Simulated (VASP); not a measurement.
# Ta2Si2O (R-3m) in VASP: further runs

Runs on Ta2Si2O. Level: PBE. Tasks: single point.

Program: VASP 6.6.1. These are calculated values, not measurements. Logs are shortened: lines on timing, memory, paths and dates and some standing lists are left out, and cuts for length are marked.

## 1. The cell of the first run

It takes space group R-3m (No. 166, trigonal). The conventional cell has a = 3.409 Å, b = 3.409 Å, c = 21.390 Å, α = 90.00°, β = 90.00°, γ = 120.00°. Ta (site symmetry 3m) has 3 O at 2.38 Å and 4 Si at 2.53 to 2.85 Å within 3.1 Å. Si (site symmetry 3m) has 3 Si at 2.34 Å and 4 Ta at 2.53 to 2.85 Å and 1 O at 2.93 Å within 3.1 Å. O (site symmetry -3m) has 6 Ta at 2.38 Å and 2 Si at 2.93 Å within 3.1 Å.

The cell was generated, and may not be a known phase.

## 2. Single point, PBE

File INCAR:

```
SYSTEM = Ta2Si2O
PREC = Accurate
ENCUT = 520
EDIFF = 1E-6
ISMEAR = 0
SIGMA = 0.1
LREAL = .FALSE.
LASPH = .TRUE.
NELM = 100
ALGO = Normal
ISIF = 2
LWAVE = .FALSE.
LCHARG = .FALSE.
GGA = PE
NBANDS = 26
```

File KPOINTS:

```
Automatic mesh
0
G
  6 6 6
  0 0 0
```

File POSCAR:

```
Ta2Si2O
1.0
    1.7046660372      0.9841893930      7.1298552011
   -1.7046660372      0.9841893930      7.1298552011
    0.0000000000     -1.9683787933      7.1298552001
Ta Si O
2 2 1
Direct
    0.7294319120      0.7294319120      0.7294319120
    0.2705680880      0.2705680880      0.2705680880
    0.1371800750      0.1371800750      0.1371800750
    0.8628199250      0.8628199250      0.8628199250
    0.0000000000      0.0000000000      0.0000000000
```

Potentials or basis: VASP PAW PBE potentials, release 64 (Ta_pv, Si, O).

Command:

```sh
$ cat potpaw_PBE.64/Ta_pv/POTCAR potpaw_PBE.64/Si/POTCAR potpaw_PBE.64/O/POTCAR > POTCAR
$ mpirun -np 1 vasp_std > vasp.out
```

OUTCAR:

```text
SYSTEM = Ta2Si2O
   PREC = Accurate
   ENCUT = 520
   EDIFF = 1E-6
   ISMEAR = 0
   LREAL = .FALSE.
   LASPH = .TRUE.
   NELM = 100
   ISIF = 2
   GGA = PE

 ion  position               nearest neighbor table
   1  0.729  0.729  0.729-   5 2.38   5 2.38   5 2.38   3 2.53   3 2.53   3 2.53   4 2.85   2 3.33
                             2 3.33   2 3.33
   2  0.271  0.271  0.271-   5 2.38   5 2.38   5 2.38   4 2.53   4 2.53   4 2.53   3 2.85   1 3.33
                             1 3.33   1 3.33
   3  0.137  0.137  0.137-   4 2.34   4 2.34   4 2.34   1 2.53   1 2.53   1 2.53   2 2.85
   4  0.863  0.863  0.863-   3 2.34   3 2.34   3 2.34   2 2.53   2 2.53   2 2.53   1 2.85
   5  0.000  0.000  0.000-   1 2.38   2 2.38   1 2.38   1 2.38   2 2.38   2 2.38

  LATTYP: Found a trigonal (rhomboedric) cell.
 ALAT       =     7.3965769278
 COS(alpha) =     0.8937700307

  Lattice vectors:

 A1 = (   1.7046660372,   0.9841893930,   7.1298552011)
 A2 = (  -1.7046660372,   0.9841893930,   7.1298552011)
 A3 = (   0.0000000000,  -1.9683787933,   7.1298552001)

Analysis of symmetry for initial positions (statically):
=====================================================================
 Subroutine PRICEL returns:
 Original cell was already a primitive cell.

 Routine SETGRP: Setting up the symmetry group for a
 trigonal (rhombohedral) supercell.

 Subroutine GETGRP returns: Found 12 space group operations
 (whereof 12 operations were pure point group operations)
 out of a pool of 12 trial point group operations.

The static configuration has the point symmetry D_3d.

Analysis of symmetry for dynamics (positions and initial velocities):
=====================================================================
 Subroutine PRICEL returns:
 Original cell was already a primitive cell.

 Routine SETGRP: Setting up the symmetry group for a
 trigonal (rhombohedral) supercell.

 Subroutine GETGRP returns: Found 12 space group operations
 (whereof 12 operations were pure point group operations)
 out of a pool of 12 trial point group operations.

The dynamic configuration has the point symmetry D_3d.

 Subroutine INISYM returns: Found 12 space group operations
 (whereof 12 operations are pure point group operations),
 and found     1 'primitive' translations

----------------------------------------------------------------------------------------

                                     Primitive cell

  volume of cell :      71.7712

  direct lattice vectors                    reciprocal lattice vectors
     1.704666037  0.984189393  7.129855201     0.293312584  0.169344099  0.046751768
    -1.704666037  0.984189393  7.129855201    -0.293312584  0.169344099  0.046751768
     0.000000000 -1.968378793  7.129855200     0.000000000 -0.338688199  0.046751767

  length of vectors
     7.396576928  7.396576928  7.396576928     0.341899727  0.341899727  0.341899727

  position of ions in fractional coordinates (direct lattice)
     0.729431912  0.729431912  0.729431912
     0.270568088  0.270568088  0.270568088
     0.137180075  0.137180075  0.137180075
     0.862819925  0.862819925  0.862819925
     0.000000000  0.000000000  0.000000000

  ion indices of the primitive-cell ions
   primitive index   ion index
                 1           1
                 2           2
                 3           3
                 4           4
                 5           5

----------------------------------------------------------------------------------------

 KPOINTS: Automatic mesh

Automatic generation of k-mesh.
 Grid dimensions read from file:
 generate k-points for:    6    6    6

 Generating k-lattice:

  Cartesian coordinates                     Fractional coordinates (reciprocal lattice)
     0.048885431  0.028224017  0.007791961     0.166666667  0.000000000  0.000000000
    -0.048885431  0.028224017  0.007791961     0.000000000  0.166666667  0.000000000
     0.000000000 -0.056448033  0.007791961     0.000000000  0.000000000  0.166666667

  Length of vectors
     0.056983288  0.056983288  0.056983288

  Shift w.r.t. Gamma in fractional coordinates (k-lattice)
     0.000000000  0.000000000  0.000000000

 Subroutine IBZKPT returns following result:
 ===========================================

 Found     32 irreducible k-points:

 Following reciprocal coordinates:
            Coordinates               Weight
  0.000000  0.000000  0.000000      1.000000
  0.166667 -0.000000  0.000000      6.000000
  0.333333 -0.000000  0.000000      6.000000
  0.500000 -0.000000  0.000000      3.000000
  0.166667  0.166667  0.000000      6.000000
  0.333333  0.166667  0.000000     12.000000
[... 16 lines left out ...]
  0.500000  0.500000  0.166667      6.000000
 -0.333333  0.500000  0.166667     12.000000
 [... further k-points ...]
   k-points           NKPTS =     32   k-points in BZ     NKDIM =     32   number of bands    NBANDS=     26
   number of dos      NEDOS =    301   number of ions     NIONS =      5
   total plane-waves  NPLWV = 175616
   dimension x,y,z NGX =    56 NGY =   56 NGZ =   56
   dimension x,y,z NGXF=   112 NGYF=  112 NGZF=  112
   ions per type =               2   2   1
   NGX,Y,Z   is equivalent  to a cutoff of  12.59, 12.59, 12.59 a.u.
   NGXF,Y,Z  is equivalent  to a cutoff of  25.17, 25.17, 25.17 a.u.
 SYSTEM =  Ta2Si2O
   PREC   = accura    normal or accurate (medium, high low for compatibility)
   ISTART =      0    job   : 0-new  1-cont  2-samecut
   ICHARG =      2    charge: 1-file 2-atom 10-const
   ISPIN  =      1    spin polarized calculation?
   LNONCOLLINEAR =      F non collinear calculations
   LSORBIT =      F    spin-orbit coupling
   LASPH  =      T    aspherical Exc in radial PAW
   ENCUT  =  520.0 eV  38.22 Ry    6.18 a.u.  13.75 13.75 13.75*2*pi/ulx,y,z
   NELM   =    100;   NELMIN=  2; NELMDL= -5     # of ELM steps
   EDIFF  = 0.1E-05   stopping-criterion for ELM
   LREAL  =      F    real-space projection
   EDIFFG = 0.1E-04   stopping-criterion for IOM
   NSW    =      0    number of steps for IOM
   IBRION =     -1    ionic relax: 0-MD 1-quasi-New 2-CG
   NFREE  =      0    steps in history (QN), initial steepest desc. (CG)
   ISIF   =      2    stress and relaxation
   ISYM   =      2    0-nonsym 1-usesym 2-fastsym
   POTIM  = 0.5000    time-step for ionic-motion
   TEBEG  =    0.0;   TEEND  =   0.0 temperature during run
   PSTRESS=    0.0 pullay stress
   NELECT =      36.0000    total number of electrons
   NUPDOWN=      -1.0000    fix difference up-down
   EMIN   =  10.00;   EMAX   =-10.00  energy-range for DOS
   EFERMI =   0.00;   METHOD = LEGACY
   ISMEAR =     0;   SIGMA  =   0.10  broadening in eV -4-tet -1-fermi 0-gaus
   EFERMI_NEDOS =   21; number of points for ismear=-14 and -15
   IALGO  =     38    algorithm
   IMIX   =      4    mixing-type and parameters
     AMIX     =   0.40;   BMIX     =  1.00
     AMIX_MAG =   1.60;   BMIX_MAG =  1.00
  volume/ion in A,a.u.               =      14.35        96.87
  Fermi-wavevector in a.u.,A,eV,Ry     =   1.300746  2.458053 23.020227  1.691939
  Thomas-Fermi vector in A             =   2.431924
   LORBIT       =      0    0 simple, 1 ext, 2 COOP (PROOUT), +10 PAW based schemes
   GGA     = PE    functional components
   LHFCALC =     F    Hartree Fock is set to
   AEXX    =    0.0000 exact exchange contribution
   IVDW    =     0    specifies the selected vdW correction
   LEPSILON=     F    determine dielectric tensor
   LRPA    =     F    only Hartree local field effects (RPA)
 non-spin polarized calculation
 Gauss-broadening in eV      SIGMA  =   0.10
  energy-cutoff  :      520.00
  volume of cell :       71.77
 maximum number of plane-waves:      1949
   NGX = 27   NGY = 27   NGZ = 27

 number of electron      36.0000003 magnetization

 Free energy of the ion-electron system (eV)
  ---------------------------------------------------
  ext. energy  EPLUGINS =         0.00000000
  ---------------------------------------------------
  free energy    TOTEN  =       -41.40794396 eV

  energy without entropy =      -41.39801444  energy(sigma->0) =      -41.40297920

 E-fermi :   8.1097     XC(G=0): -11.9108

 val. band max:        8.1036547104   @ k =   0.1667   0.1667   0.0000
 cond. band min:       8.1184925587   @ k =  -0.3333   0.3333   0.1667
 fundamental gap:      0.0148378482
 Fermi energy:         8.1097275553

 k-point     1 :       0.0000    0.0000    0.0000
  band No.  band energies     occupation
      1     -27.3922      2.00000
      2     -27.1894      2.00000
      3     -27.0387      2.00000
      4     -27.0387      2.00000
      5     -27.0146      2.00000
      6     -27.0146      2.00000
[... 18 lines left out ...]
     25      10.6123      0.00000
     26      12.3428      0.00000

 k-point     2 :       0.1667   -0.0000    0.0000
  band No.  band energies     occupation
      1     -27.3720      2.00000
      2     -27.1981      2.00000
      3     -27.0914      2.00000
      4     -27.0696      2.00000
      5     -27.0562      2.00000
      6     -27.0241      2.00000
[... 18 lines left out ...]
     25      11.0974      0.00000
     26      12.6214      0.00000

 k-point     3 :       0.3333   -0.0000    0.0000
  band No.  band energies     occupation
      1     -27.3321      2.00000
      2     -27.2532      2.00000
      3     -27.1765      2.00000
      4     -27.1571      2.00000
      5     -27.0890      2.00000
      6     -27.0451      2.00000
[... 572 lines left out ...]
 k-point    23 :       0.5000    0.5000    0.1667
  band No.  band energies     occupation
      1     -27.3315      2.00000
      2     -27.2561      2.00000
      3     -27.1747      2.00000
      4     -27.1566      2.00000
      5     -27.0892      2.00000
      6     -27.0449      2.00000
[... 18 lines left out ...]
     25      11.5597      0.00000
     26      11.7851      0.00000

 k-point    24 :      -0.3333    0.5000    0.1667
  band No.  band energies     occupation
      1     -27.3101      2.00000
      2     -27.2776      2.00000
      3     -27.2045      2.00000
      4     -27.1745      2.00000
      5     -27.1200      2.00000
      6     -27.0865      2.00000
[... 18 lines left out ...]
     25      11.8365      0.00000
     26      12.7715      0.00000

 [... further k-points ...]

------------------------ aborting loop because EDIFF is reached ----------------------------------------

  FORCE on cell =-STRESS in cart. coord.  units (eV):
  Direction    XX          YY          ZZ          XY          YZ          ZX
  --------------------------------------------------------------------------------------
  -------------------------------------------------------------------------------------
  Total        0.0474016      0.0474016      0.1399885     -0.0000000     -0.0000000      0.0000000
  in kB        1.0581664      1.0581664      3.1250213     -0.0000000     -0.0000000      0.0000000
  external PRESSURE =       1.7471181 kB  Pullay stress =       0.0000000 kB

 VOLUME and BASIS-vectors are now :
 -----------------------------------------------------------------------------
  energy-cutoff  :      520.00
  volume of cell :       71.77
      direct lattice vectors                 reciprocal lattice vectors
     1.704666037  0.984189393  7.129855201     0.293312584  0.169344099  0.046751768
    -1.704666037  0.984189393  7.129855201    -0.293312584  0.169344099  0.046751768
     0.000000000 -1.968378793  7.129855200     0.000000000 -0.338688199  0.046751767

 POSITION                                       TOTAL-FORCE (eV/Angst)
 -----------------------------------------------------------------------------------
      0.00000     -0.00000     15.60223         0.000000     -0.000000      0.025737
      0.00000     -0.00000      5.78733         0.000000      0.000000     -0.025737
      0.00000     -0.00000      2.93422         0.000000     -0.000000      0.016282
      0.00000     -0.00000     18.45534         0.000000      0.000000     -0.016282
      0.00000      0.00000      0.00000         0.000000      0.000000      0.000000
 -----------------------------------------------------------------------------------
    total drift:                               -0.000000     -0.000000      0.000000

  FREE ENERGIE OF THE ION-ELECTRON SYSTEM (eV)
  ---------------------------------------------------
  free  energy   TOTEN  =       -41.4079439649 eV

  energy  without entropy=      -41.3980144378  energy(sigma->0) =      -41.40297920
```

Run time: 2 min. Hardware: 1 thread of Intel Xeon 6975P-C (Granite Rapids), shared host; peak memory 0.44 GiB.

What came out:

* Free energy: -41.4079 eV
* Pressure: 0.2 GPa
* Largest force: 0.026 eV/Å
* Band gap on the k mesh: zero (bands 18 and 19 overlap by 0.55 eV)

Forces in eV/Å, atoms in the order of the input:
```
Ta   0.000  0.000  0.026
Ta   0.000  0.000 -0.026
Si   0.000  0.000  0.016
Si   0.000  0.000 -0.016
O    0.000  0.000  0.000
```

Caveat: spin-orbit coupling is left out, which moves the levels of the heavy elements.

## 3. Single point, PBE

This run uses another cell than the first one, of 17.79 Å³/atom.

File INCAR:

```
SYSTEM = Ta2Si2O
  ALGO = Normal
  EDIFF = 1E-6
  ENCUT = 520
  GGA = PE
  ISIF = 2
  ISMEAR = 0
  LASPH = .TRUE.
  LCHARG = .TRUE.
  LELF = .TRUE.
  LREAL = .FALSE.
  LVHAR = .TRUE.
  LWAVE = .FALSE.
  NBANDS = 26
  NELM = 100
  PREC = Accurate
  SIGMA = 0.1
```

File KPOINTS:

```
k-points
0
G
  6 6 6
  0 0 0
```

File POSCAR:

```
Ta2Si2O
1.0
    2.2819248000      1.3174698900      4.9300396100
   -2.2819248000      1.3174698900      4.9300396100
    0.0000000000     -2.6349397900      4.9300396100
Ta Si O
2 2 1
Direct
    0.6955015400      0.6955015400      0.6955015400
    0.3044984600      0.3044984600      0.3044984600
    0.1703452700      0.1703452700      0.1703452700
    0.8296547300      0.8296547300      0.8296547300
    0.0000000000      0.0000000000      0.0000000000
```

Potentials or basis: VASP PAW PBE potentials, release 64 (Ta_pv, Si, O).

Command:

```sh
$ cat potpaw_PBE.64/Ta_pv/POTCAR potpaw_PBE.64/Si/POTCAR potpaw_PBE.64/O/POTCAR > POTCAR
$ mpirun -np 1 vasp_std > vasp.out
```

It took 53 s on 1 thread of Intel Xeon 6975P-C (Granite Rapids), shared host; peak memory 0.29 GiB.

The run converged. Its results:

```
Free energy            : -30.6103 eV
Pressure               : 18.7 GPa
Largest force          : 12.958 eV/Å
Band gap on the k mesh : zero (bands 18 and 19 overlap by 0.62 eV)
```

Forces on the atoms (eV/Å):
```
Ta    0.000   0.000 -11.698
Ta    0.000   0.000  11.698
Si    0.000   0.000 -12.958
Si    0.000   0.000  12.958
O     0.000   0.000   0.000
```

Stress tensor (GPa, compression positive):
```
-10.20   0.00   0.00
  0.00 -10.20   0.00
  0.00   0.00  76.36
```

Levels at points of the mesh, in eV from the Fermi level:
| k point | band 14 | band 15 | band 16 | band 17 | band 18 | band 19 | band 20 | band 21 | band 22 | band 23 |
| --- | --- | --- | --- | --- | --- | --- | --- | --- | --- | --- |
| (0.00, 0.00, 0.00) | -3.14 | -1.41 | -1.08 | -1.08 | 0.47 | 0.47 | 0.77 | 1.25 | 1.87 | 3.23 |
| (0.50, 0.00, 0.00) | -1.72 | -1.32 | -0.84 | -0.35 | -0.03 | 0.20 | 0.95 | 1.42 | 1.86 | 2.75 |
| (0.50, 0.50, 0.00) | -3.11 | -1.22 | -0.92 | -0.89 | -0.69 | -0.13 | 0.82 | 2.36 | 2.55 | 3.34 |
| (0.50, 0.50, 0.50) | -2.96 | -2.53 | -0.70 | -0.70 | -0.46 | 0.46 | 0.47 | 0.47 | 1.55 | 1.55 |

Caveat: the stress differs along the axes, from -10 to 76 GPa; spin-orbit coupling is left out, which moves the levels of the heavy elements; forces of over 1 eV/Å act on the atoms, so gaps and moduli don't describe the material at rest.

The gap in the log of VASP goes by the Fermi energy; the results here count the filled bands.